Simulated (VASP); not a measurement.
# Al3C (P6_3/mmc) in VASP: single point with PBE

Aim: the single point of Al3C with PBE.

All numbers are computed with VASP 6.6.1; they aren't measurements. Logs are shortened: lines on timing, memory, paths and dates and some standing lists are left out, and cuts for length are marked.

## 1. The cell of the first run

It takes space group P6_3/mmc (No. 194, hexagonal). Conventional cell: a = 4.605 Å, b = 4.605 Å, c = 6.379 Å, α = 90.00°, β = 90.00°, γ = 120.00°. Within 3.5 Å of Al (site symmetry -6m2) lie 3 C at 2.66 Å and 14 Al at 2.94 to 3.29 Å. Within 2.6 Å of Al (site symmetry 3m) lie 1 C at 1.94 Å and 1 Al at 2.49 Å. Within 2.7 Å of C (site symmetry -6m2) lie 5 Al at 1.94 to 2.66 Å.

## 2. Single point, PBE

INCAR reads:

```
PREC     = Accurate       # precision mode
ENCUT    = 600            # plane-wave cutoff, eV
EDIFF    = 1E-6           # SCF threshold, eV
ISMEAR   = 0              # smearing method
SIGMA    = 0.1            # smearing width, eV
LREAL    = F              # projectors in reciprocal space
LASPH    = T              # aspherical terms in the spheres
NELM     = 120            # most SCF steps
ALGO     = Normal         # electronic algorithm
ISIF     = 2              # what is computed and relaxed
LWAVE    = F              # write WAVECAR
LCHARG   = T              # write CHGCAR
GGA      = PE             # functional
LELF     = T              # ELF
LVHAR    = T            
NBANDS   = 23             # bands
GGA_COMPAT= F
```

KPOINTS reads:

```
regular mesh
0
Gamma
  6 6 2
```

POSCAR reads:

```
Al3C
1.0
    4.6052108346      0.0000000000      0.0000000000
   -2.3026054173      3.9882295725      0.0000000000
    0.0000000000      0.0000000000      6.3788541389
Al C
6 2
Direct
    0.0000000000      0.0000000000      0.2500000000
    0.0000000000      0.0000000000      0.7500000000
    0.3333333333      0.6666666667      0.5545673448
    0.6666666667      0.3333333333      0.0545673448
    0.3333333333      0.6666666667      0.9454326552
    0.6666666667      0.3333333333      0.4454326552
    0.3333333333      0.6666666667      0.2500000000
    0.6666666667      0.3333333333      0.7500000000
```

Potentials or basis: VASP PAW PBE potentials, release 64 (Al, C).

Launch:

```console
> cat potpaw_PBE.64/Al/POTCAR potpaw_PBE.64/C/POTCAR > POTCAR
> mpirun -np 1 vasp_std > vasp.out
```

OUTCAR:

```text
PREC = Accurate
   ENCUT = 600
   EDIFF = 1E-6
   ISMEAR = 0
   LREAL = F
   LASPH = T
   NELM = 120
   ISIF = 2
   GGA = PE

 ion  position               nearest neighbor table
   1  0.000  0.000  0.250-   7 2.66   7 2.66   7 2.66   4 2.94   6 2.94   6 2.94   4 2.94   6 2.94
                             4 2.94   2 3.19   2 3.19   3 3.29   5 3.29   5 3.29   3 3.29   5 3.29
   2  0.000  0.000  0.750-   8 2.66   8 2.66   8 2.66   3 2.94   5 2.94   3 2.94   5 2.94   3 2.94
                             5 2.94   1 3.19   1 3.19   6 3.29   4 3.29   6 3.29   4 3.29   6 3.29
   3  0.333  0.667  0.555-   7 1.94   5 2.49   6 2.75   6 2.75   6 2.75   2 2.94   2 2.94   2 2.94
                             1 3.29   1 3.29   1 3.29
   4  0.667  0.333  0.055-   8 1.94   6 2.49   5 2.75   5 2.75   5 2.75   1 2.94   1 2.94   1 2.94
                             2 3.29   2 3.29   2 3.29
   5  0.333  0.667  0.945-   7 1.94   3 2.49   4 2.75   4 2.75   4 2.75   2 2.94   2 2.94   2 2.94
                             1 3.29   1 3.29   1 3.29
   6  0.667  0.333  0.445-   8 1.94   4 2.49   3 2.75   3 2.75   3 2.75   1 2.94   1 2.94   1 2.94
                             2 3.29   2 3.29   2 3.29
   7  0.333  0.667  0.250-   3 1.94   5 1.94   1 2.66   1 2.66   1 2.66
   8  0.667  0.333  0.750-   4 1.94   6 1.94   2 2.66   2 2.66   2 2.66

  LATTYP: Found a hexagonal cell.
 ALAT       =     4.6052108346
 C/A-ratio  =     1.3851383504

  Lattice vectors:

 A1 = (   4.6052108346,   0.0000000000,   0.0000000000)
 A2 = (  -2.3026054173,   3.9882295725,   0.0000000000)
 A3 = (   0.0000000000,   0.0000000000,   6.3788541389)

Analysis of symmetry for initial positions (statically):
=====================================================================
 Subroutine PRICEL returns:
 Original cell was already a primitive cell.

 Routine SETGRP: Setting up the symmetry group for a
 hexagonal supercell.

 Subroutine GETGRP returns: Found 24 space group operations
 (whereof 12 operations were pure point group operations)
 out of a pool of 24 trial point group operations.

The static configuration has the point symmetry D_3d.
 The point group associated with its full space group is D_6h.

Analysis of symmetry for dynamics (positions and initial velocities):
=====================================================================
 Subroutine PRICEL returns:
 Original cell was already a primitive cell.

 Routine SETGRP: Setting up the symmetry group for a
 hexagonal supercell.

 Subroutine GETGRP returns: Found 24 space group operations
 (whereof 12 operations were pure point group operations)
 out of a pool of 24 trial point group operations.

The dynamic configuration has the point symmetry D_3d.
[... 111 lines left out ...]
   PSTRESS=    0.0 pullay stress
   NELECT =      26.0000    total number of electrons
   NUPDOWN=      -1.0000    fix difference up-down
   EMIN   =  10.00;   EMAX   =-10.00  energy-range for DOS
   EFERMI =   0.00;   METHOD = LEGACY
   ISMEAR =     0;   SIGMA  =   0.10  broadening in eV -4-tet -1-fermi 0-gaus
   EFERMI_NEDOS =   21; number of points for ismear=-14 and -15
   IALGO  =     38    algorithm
   IMIX   =      4    mixing-type and parameters
     AMIX     =   0.40;   BMIX     =  1.00
     AMIX_MAG =   1.60;   BMIX_MAG =  1.00
  volume/ion in A,a.u.               =      14.64        98.83
  Fermi-wavevector in a.u.,A,eV,Ry     =   0.991156  1.873012 13.366219  0.982389
  Thomas-Fermi vector in A             =   2.122877
   LORBIT       =      0    0 simple, 1 ext, 2 COOP (PROOUT), +10 PAW based schemes
   GGA     = PE    functional components
   LHFCALC =     F    Hartree Fock is set to
   AEXX    =    0.0000 exact exchange contribution
   IVDW    =     0    specifies the selected vdW correction
   LEPSILON=     F    determine dielectric tensor
   LRPA    =     F    only Hartree local field effects (RPA)
 non-spin polarized calculation
 Gauss-broadening in eV      SIGMA  =   0.10
  energy-cutoff  :      600.00
  volume of cell :      117.16
 maximum number of plane-waves:      3967
 NGX is ok and might be reduce to    40
   NGX = 19   NGY = 19   NGZ = 25

 number of electron      26.0000000 magnetization

 Free energy of the ion-electron system (eV)
  ---------------------------------------------------
  ext. energy  EPLUGINS =         0.00000000
  ---------------------------------------------------
  free energy    TOTEN  =       -33.87380217 eV

  energy without entropy =      -33.85129452  energy(sigma->0) =      -33.86254834

 E-fermi :   7.5091     XC(G=0): -10.3221

 val. band max:        7.3439830000   @ k =   0.1667   0.1667   0.0000
 cond. band min:       7.5590828667   @ k =   0.3333   0.1667   0.5000
 fundamental gap:      0.2150998667
 Fermi energy:         7.5091220651

 k-point     1 :       0.0000    0.0000    0.0000
  band No.  band energies     occupation
      1      -5.4704      2.00000
      2      -3.7413      2.00000
      3      -0.7264      2.00000
      4       2.0604      2.00000
      5       2.6571      2.00000
      6       3.5378      2.00000
[... 353 lines left out ...]
     22      12.3474      0.00000
     23      14.3744      0.00000

------------------------ aborting loop because EDIFF is reached ----------------------------------------

  FORCE on cell =-STRESS in cart. coord.  units (eV):
  Direction    XX          YY          ZZ          XY          YZ          ZX
  --------------------------------------------------------------------------------------
  -------------------------------------------------------------------------------------
  Total        0.1169362      0.1169362     -0.0813509      0.0000000      0.0000000      0.0000000
  in kB        1.5991427      1.5991427     -1.1125011      0.0000000      0.0000000      0.0000000
  external PRESSURE =       0.6952614 kB  Pullay stress =       0.0000000 kB

 VOLUME and BASIS-vectors are now :
 -----------------------------------------------------------------------------
  energy-cutoff  :      600.00
  volume of cell :      117.16
      direct lattice vectors                 reciprocal lattice vectors
     4.605210835  0.000000000  0.000000000     0.217145324  0.125368911  0.000000000
    -2.302605417  3.988229572  0.000000000     0.000000000  0.250737823  0.000000000
     0.000000000  0.000000000  6.378854139     0.000000000  0.000000000  0.156767968

 POSITION                                       TOTAL-FORCE (eV/Angst)
 -----------------------------------------------------------------------------------
      0.00000      0.00000      1.59471         0.000000     -0.000000      0.000000
      0.00000      0.00000      4.78414         0.000000     -0.000000      0.000000
     -0.00000      2.65882      3.53750         0.000000      0.000000      0.000793
      2.30261      1.32941      0.34808        -0.000000     -0.000000      0.000793
     -0.00000      2.65882      6.03078         0.000000      0.000000     -0.000793
      2.30261      1.32941      2.84135         0.000000     -0.000000     -0.000793
     -0.00000      2.65882      1.59471        -0.000000      0.000000      0.000000
      2.30261      1.32941      4.78414         0.000000     -0.000000      0.000000
 -----------------------------------------------------------------------------------
    total drift:                               -0.000000      0.000000     -0.000000

  FREE ENERGIE OF THE ION-ELECTRON SYSTEM (eV)
  ---------------------------------------------------
  free  energy   TOTEN  =       -33.8738021667 eV

  energy  without entropy=      -33.8512945159  energy(sigma->0) =      -33.86254834
```

stdout:

```text
POSCAR found type information on POSCAR AlC
 POSCAR found :  2 types and       8 ions
 scaLAPACK will be used
 LDA part: xc-table for (Slater+PW92), standard interpolation
 POSCAR, INCAR and KPOINTS ok, starting setup
 FFT: planning ... GRIDC
 FFT: planning ... GRID_SOFT
 FFT: planning ... GRID
 WAVECAR not read
 entering main loop
```

It took 39 s on 1 thread of Intel Xeon 8481C, shared host; peak memory 0.28 GiB.

What came out:

```yaml
Free_energy: -33.8738 eV
Pressure: 0.1 GPa
Band_gap_on_the_k_mesh: zero (bands 13 and 14 overlap by 1.98 eV)
```

Stress tensor (GPa, compression positive):
```
 0.16  0.00  0.00
 0.00  0.16  0.00
 0.00  0.00 -0.11
```

Levels at points of the mesh, in eV from the Fermi level:
```tsv
k point	band 9	band 10	band 11	band 12	band 13	band 14	band 15	band 16	band 17	band 18
(0.00, 0.00, 0.00)	-3.08	-3.08	-0.68	-0.68	-0.60	-0.41	0.40	0.40	0.81	0.81
(0.50, 0.00, 0.00)	-3.11	-2.93	-2.58	-0.78	0.90	0.95	1.43	2.37	2.63	2.74
(0.00, 0.00, 0.50)	-3.45	-3.45	-1.19	-1.19	-1.08	-1.08	-1.08	-1.08	1.39	1.39
(0.50, 0.00, 0.50)	-3.54	-3.54	-1.23	-1.23	0.80	0.80	1.57	1.57	1.84	1.84
```

Caveat: the k points lie up to 0.49 Å⁻¹ apart, too coarse for converged energies and pressures of a metal.

The gap in the log of VASP goes by the Fermi energy; the results here count the filled bands.